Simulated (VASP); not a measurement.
# Ni (Fm-3m) in VASP: notebook, part 2 of 2

VASP 6.6.1.

**5. Single point, PBE, collinear spin, ferromagnetic start**

This run uses another cell than the first one, of 10.90 Å³/atom, 0.846 times its volume.

The input, INCAR:

```
SYSTEM = Ni
PREC = Accurate
ENCUT = 600
EDIFF = 1E-6
ISMEAR = 0
SIGMA = 0.1
LREAL = .False.
LASPH = .True.
NELM = 200
ALGO = Normal
ISIF = 2
LWAVE = .False.
LCHARG = .False.
ISPIN = 2
MAGMOM = 0.82
LORBIT = 11
LMAXMIX = 4
GGA = PE
NBANDS = 15
GGA_COMPAT = .False.
```

The input, KPOINTS:

```
Automatic mesh
0
Gamma
  8 8 8
  0 0 0
```

The input, POSCAR:

```
Ni
1.0
    0.0000000000      1.7598190340      1.7598190340
    1.7598190340      0.0000000000      1.7598190340
    1.7598190340      1.7598190340      0.0000000000
Ni
1
Direct
    0.0000000000      0.0000000000      0.0000000000
```

Potentials or basis: VASP PAW PBE potentials, release 64 (Ni).

Started as:

```sh
cat potpaw_PBE.64/Ni/POTCAR > POTCAR
mpirun -np 1 vasp_std > vasp.out
```

OUTCAR:

```text
SYSTEM = Ni
   PREC = Accurate
   ENCUT = 600
   EDIFF = 1E-6
   ISMEAR = 0
   LREAL = .False.
   LASPH = .True.
   NELM = 200
   ISIF = 2
   ISPIN = 2
   LORBIT = 11
   GGA = PE

 ion  position               nearest neighbor table
   1  0.000  0.000  0.000-

  LATTYP: Found a face centered cubic cell.
 ALAT       =     3.5196380680

  Lattice vectors:

 A1 = (   0.0000000000,   1.7598190340,   1.7598190340)
 A2 = (   1.7598190340,   0.0000000000,   1.7598190340)
 A3 = (   1.7598190340,   1.7598190340,   0.0000000000)

Analysis of symmetry for initial positions (statically):
=====================================================================
 Subroutine PRICEL returns:
 Original cell was already a primitive cell.

 Routine SETGRP: Setting up the symmetry group for a
 face centered cubic supercell.

 Subroutine GETGRP returns: Found 48 space group operations
 (whereof 48 operations were pure point group operations)
 out of a pool of 48 trial point group operations.

The static configuration has the point symmetry O_h .

Analysis of symmetry for dynamics (positions and initial velocities):
=====================================================================
[... 623 lines left out ...]
      7      32.9007      0.00000
      8      36.8923      0.00000
      9      36.8923      0.00000
     10      36.8923      0.00000
     11      39.9430      0.00000
     12      39.9430      0.00000
     13      39.9430      0.00000
     14      42.6856      0.00000
[... 403 lines left out ...]
      4       8.1794      1.00000
      5       9.4484      0.06834
      6      12.9603      0.00000
      7      15.7644      0.00000
      8      25.3922      0.00000
      9      26.3137      0.00000
     10      35.0451      0.00000
     11      39.2268      0.00000
     12      46.5152      0.00000
     13      49.0229      0.00000
     14      49.7736      0.00000
     15      51.3689      0.00000

 [... further k-points ...]
[... 5 lines left out ...]
  --------------------------------------------------------------------------------------
  -------------------------------------------------------------------------------------
  Total       -0.0099203     -0.0099203     -0.0099203     -0.0000000      0.0000000      0.0000000
  in kB       -1.4581407     -1.4581407     -1.4581407     -0.0000000      0.0000000      0.0000000
  external PRESSURE =      -1.4581407 kB  Pullay stress =       0.0000000 kB

 VOLUME and BASIS-vectors are now :
 -----------------------------------------------------------------------------
  energy-cutoff  :      600.00
  volume of cell :       10.90
      direct lattice vectors                 reciprocal lattice vectors
     0.000000000  1.759819034  1.759819034    -0.284120123  0.284120123  0.284120123
     1.759819034  0.000000000  1.759819034     0.284120123 -0.284120123  0.284120123
     1.759819034  1.759819034  0.000000000     0.284120123  0.284120123 -0.284120123

 POSITION                                       TOTAL-FORCE (eV/Angst)
 -----------------------------------------------------------------------------------
      0.00000      0.00000      0.00000        -0.000000     -0.000000     -0.000000
 -----------------------------------------------------------------------------------
    total drift:                                0.000000      0.000000      0.000000

  FREE ENERGIE OF THE ION-ELECTRON SYSTEM (eV)
  ---------------------------------------------------
  free  energy   TOTEN  =        -5.4739958646 eV

  energy  without entropy=       -5.4641590520  energy(sigma->0) =       -5.46907746

 total charge

# of ion       s       p       d       tot
------------------------------------------
    1        0.498   0.502   8.305   9.304

 magnetization (x)

# of ion       s       p       d       tot
------------------------------------------
    1       -0.004  -0.022   0.735   0.709
```

OSZICAR:

```text
N       E                     dE             d eps       ncg     rms          rms(c)
DAV:   1     0.362663459777E+02    0.36266E+02   -0.47196E+03  1836   0.963E+02
DAV:   2    -0.484028163393E+01   -0.41107E+02   -0.38068E+02  2006   0.174E+02
DAV:   3    -0.649213833007E+01   -0.16519E+01   -0.16246E+01  2104   0.333E+01
DAV:   4    -0.650298218820E+01   -0.10844E-01   -0.10842E-01  2225   0.263E+00
DAV:   5    -0.650311668198E+01   -0.13449E-03   -0.13449E-03  2136   0.255E-01    0.982E+00
DAV:   6    -0.580840563639E+01    0.69471E+00   -0.13465E+01  2475   0.401E+01    0.583E+00
DAV:   7    -0.549330546935E+01    0.31510E+00   -0.21943E+00  2237   0.151E+01    0.199E+00
DAV:   8    -0.547679629532E+01    0.16509E-01   -0.33780E-02  2199   0.133E+00    0.980E-01
DAV:   9    -0.547443415624E+01    0.23621E-02   -0.19677E-03  2788   0.287E-01    0.244E-01
DAV:  10    -0.547398683019E+01    0.44733E-03   -0.67344E-04  2580   0.136E-01    0.548E-02
DAV:  11    -0.547399512126E+01   -0.82911E-05   -0.77723E-06  2113   0.311E-02    0.324E-02
DAV:  12    -0.547399586463E+01   -0.74338E-06   -0.94317E-07  2035   0.810E-03
   1 F= -.54739959E+01 E0= -.54690775E+01  d E =-.983681E-02  mag=     0.6992
```

Wall time 22 s (1 thread of Intel Xeon 8259CL, shared host); peak memory 0.14 GiB.

What came out:

| Quantity | Value |
| --- | --- |
| Free energy | -5.4740 eV |
| Pressure | -0.1 GPa |
| Net moment | 0.70 μB per cell |
| Site moments | Ni +0.71 μB |
| Valence electrons inside the program's atomic spheres | Ni 9.30 |

Caveat: the k points lie up to 0.39 Å⁻¹ apart.

**6. Relaxation of cell and atoms, PBE, collinear spin, ferromagnetic start**

The input, INCAR:

```
PREC = Accurate
ENCUT = 600
EDIFF = 1E-7
ISMEAR = 0
SIGMA = 0.1
LREAL = False
LASPH = True
NELM = 200
ALGO = Normal
ISIF = 3
LWAVE = False
LCHARG = False
ISPIN = 2
MAGMOM = 0.82
LORBIT = 11
LMAXMIX = 4
GGA = PE
IBRION = 2
NSW = 90
EDIFFG = -0.0325
GGA_COMPAT = False
NELMIN = 4
```

The input, KPOINTS:

```
Automatic mesh
0
Gamma
  8 8 8
```

The input, POSCAR:

```
Ni
1.0
    0.0000000000      1.8609933629      1.8609933629
    1.8609933629      0.0000000000      1.8609933629
    1.8609933629      1.8609933629      0.0000000000
Ni
1
Direct
    0.0000000000      0.0000000000      0.0000000000
```

Potentials or basis: VASP PAW PBE potentials, release 64 (Ni).

Started as:

```sh
cat potpaw_PBE.64/Ni/POTCAR > POTCAR
mpirun -np 1 vasp_std > vasp.out
```

Wall time 52 s (1 thread of Intel Xeon 8259CL, shared host); peak memory 0.16 GiB.

It converged, with:

| Item | Value |
| --- | --- |
| Free energy | -5.4750 eV |
| Relaxed volume | 10.92 Å³/atom |
| Relaxed cell | a = 2.490 Å, b = 2.490 Å, c = 2.490 Å, α = 60.00°, β = 60.00°, γ = 60.00° |
| Space group after relaxing (to 0.05 Å) | Fm-3m (No. 225) |
| Energy gained by relaxing | 160.6 meV/atom |
| Ionic steps | 3 |
| Pressure after relaxing | -0.3 GPa |
| Net moment | 0.70 μB per cell |
| Site moments | Ni +0.71 μB |
| Valence electrons inside the program's atomic spheres | Ni 9.30 |

The path:
| step | energy change (eV) | largest force (eV/Å) | pressure (GPa) | volume (Å³) |
| --- | --- | --- | --- | --- |
| 1 | 0.0000 | 0.0000 | -21.80 | 12.89 |
| 2 | -0.0903 | 0.0000 | 24.49 | 9.89 |
| 3 | -0.1606 | 0.0000 | -0.29 | 10.92 |

Final structure:
```yaml
crystal:
  lattice:
    - [0.00000, 1.76071, 1.76071]
    - [1.76071, 0.00000, 1.76071]
    - [1.76071, 1.76071, 0.00000]
  atoms:
    - { symbol: Ni, position: [0.00000, 0.00000, 0.00000] }
```

Levels at points of the mesh, in eV from the Fermi level:
Spin up:
```csv
k point,band 2,band 3,band 4,band 5,band 6,band 7,band 8,band 9
"(0.00, 0.00, 0.00)",-2.48,-2.48,-2.48,-1.31,-1.31,23.70,27.53,27.53
"(0.50, 0.00, 0.00)",-2.46,-2.46,-0.66,-0.66,-0.29,5.60,22.19,24.60
"(0.50, 0.50, 0.00)",-4.22,-0.61,-0.54,-0.54,2.44,9.16,14.79,14.79
```
Spin down:
```csv
k point,band 1,band 2,band 3,band 4,band 5,band 6,band 7,band 8,band 9
"(0.00, 0.00, 0.00)",-9.01,-1.66,-1.66,-1.66,-0.65,-0.65,23.54,27.52,27.52
"(0.50, 0.00, 0.00)",-4.37,-1.77,-1.77,-0.33,0.17,0.17,6.08,22.05,24.72
"(0.50, 0.50, 0.00)",-4.27,-3.55,0.08,0.40,0.40,2.42,9.44,14.82,14.82
```

Caveat: the k points lie up to 0.39 Å⁻¹ apart in the final cell; the volume moved by over 15 % at a fixed basis, so the end points are rough.

**7. Single point, PBE, collinear spin, ferromagnetic start**

This run uses another cell than the first one, of 10.88 Å³/atom, 0.844 times its volume.

The input, INCAR:

```
PREC = Accurate ; ENCUT = 600
EDIFF = 1E-6 ; ISMEAR = 1
SIGMA = 0.1 ; LREAL = False
LASPH = True ; NELM = 200
ALGO = Normal ; ISIF = 2
LWAVE = False ; LCHARG = False
ISPIN = 2 ; MAGMOM = 0.81
LORBIT = 11 ; LMAXMIX = 4
GGA = PE ; NBANDS = 15
GGA_COMPAT = False
```

The input, KPOINTS:

```
regular mesh
0
Gamma
  18 18 18
```

The input, POSCAR:

```
Ni
1.0
    0.0000000000      1.7588703510      1.7588703510
    1.7588703510      0.0000000000      1.7588703510
    1.7588703510      1.7588703510      0.0000000000
Ni
1
Direct
    0.0000000000      0.0000000000      0.0000000000
```

Started as:

```sh
cat potpaw_PBE.64/Ni/POTCAR > POTCAR
mpirun -np 1 vasp_std > vasp.out
```

It took 1.8 min on 1 thread of Intel Xeon 8259CL, shared host; peak memory 0.18 GiB.

The run converged. Its results:

- Free energy: -5.4715 eV
- Pressure: -0.2 GPa
- Net moment: 0.62 μB per cell
- Site moments: Ni +0.63 μB
- Valence electrons inside the program's atomic spheres: Ni 9.31

Levels at points of the mesh, in eV from the Fermi level:
Spin up:
| k point | band 2 | band 3 | band 4 | band 5 | band 6 | band 7 | band 8 | band 9 |
| --- | --- | --- | --- | --- | --- | --- | --- | --- |
| (0.00, 0.00, 0.00) | -2.44 | -2.44 | -2.44 | -1.25 | -1.25 | 23.72 | 27.58 | 27.58 |
| (0.50, 0.00, 0.00) | -2.41 | -2.41 | -0.60 | -0.60 | -0.29 | 5.66 | 22.21 | 24.67 |
| (0.50, 0.50, 0.00) | -4.20 | -0.54 | -0.48 | -0.48 | 2.45 | 9.22 | 14.82 | 14.82 |
Spin down:
```tsv
k point	band 2	band 3	band 4	band 5	band 6	band 7	band 8	band 9
(0.00, 0.00, 0.00)	-1.69	-1.69	-1.69	-0.69	-0.69	23.56	27.56	27.56
(0.50, 0.00, 0.00)	-1.81	-1.81	-0.36	0.14	0.14	6.08	22.07	24.75
(0.50, 0.50, 0.00)	-3.58	0.05	0.38	0.38	2.40	9.45	14.83	14.83
```

**8. Overview**

```csv
task,cell,k mesh,cutoff (eV),smearing,gap on the mesh (eV),pressure (GPa),moment (μB),relaxed volume (Å³/atom)
single point,"a = 2.632 Å, angles 60.0°, 1 atom",8 × 8 × 8,520,gaussian 0.1 eV,none,-21.5,0.69,-
single point,"a = 2.487 Å, angles 60.0°, 1 atom",18 × 18 × 18,520,gaussian 0.1 eV,none,0.0,0.62,-
relaxation of cell and atoms,"relaxed from a = 2.489 Å, angles 60.0°, 1 atom",18 × 18 × 18,600,gaussian 0.1 eV,none,0.0,0.62,10.87
single point,"a = 2.489 Å, angles 60.0°, 1 atom",8 × 8 × 8,600,gaussian 0.1 eV,none,-0.1,0.70,-
relaxation of cell and atoms,"relaxed from a = 2.632 Å, angles 60.0°, 1 atom",8 × 8 × 8,600,gaussian 0.1 eV,none,-0.3,0.70,10.92
single point,"a = 2.487 Å, angles 60.0°, 1 atom",18 × 18 × 18,600,methfessel-paxton 0.1 eV,none,-0.2,0.62,-
```

Alike in all rows: level PBE; potentials or basis VASP PAW PBE potentials, release 64 (Ni); spin collinear, ferromagnetic start.

Caveats: some runs use coarse meshes; the volume moved by over 15 % at a fixed basis, so the end points are rough (some runs).

Total energies depend on the potentials used, so only differences within one code and one set of settings carry meaning.
